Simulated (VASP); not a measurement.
A run of VASP 6.6.1 is set up as follows.

File INCAR:

```
SYSTEM = LiF
ALGO = Normal
EDIFF = 1E-6
ENCUT = 750
GGA = CA
GGA_COMPAT = .False.
ISIF = 2
ISMEAR = 0
LASPH = .True.
LCHARG = .False.
LREAL = .False.
LWAVE = .False.
NBANDS = 12
NELM = 120
PREC = Accurate
SIGMA = 0.02
```

File KPOINTS:

```
k-points
0
Gamma
  10 10 10
  0 0 0
```

The input POSCAR:

```
LiF
1.0
    0.0000000000      2.0113945167      2.0113945167
    2.0113945167      0.0000000000      2.0113945167
    2.0113945167      2.0113945167      0.0000000000
Li F
1 1
Direct
    0.0000000000      0.0000000000      0.0000000000
    0.5000000000      0.5000000000      0.5000000000
```

Potentials or basis: VASP PAW LDA potentials, release 64 (Li_sv, F).

The run is started by

```sh
$ cat potpaw_LDA.64/Li_sv/POTCAR potpaw_LDA.64/F/POTCAR > POTCAR
$ mpirun -np 1 vasp_std > vasp.out
```

(1) Predict the pressure.

(2) Predict the band gap on the k mesh.

Results:

(1) -6.7 GPa.

(2) 8.86 eV.

Caveat: the cell stands under tension.

Timing: the LDA single point behind this (2 atoms in its input) took 13 s (wall time) on one MPI rank of Intel Xeon 8481C. The host was shared with other jobs, which can slow a run.
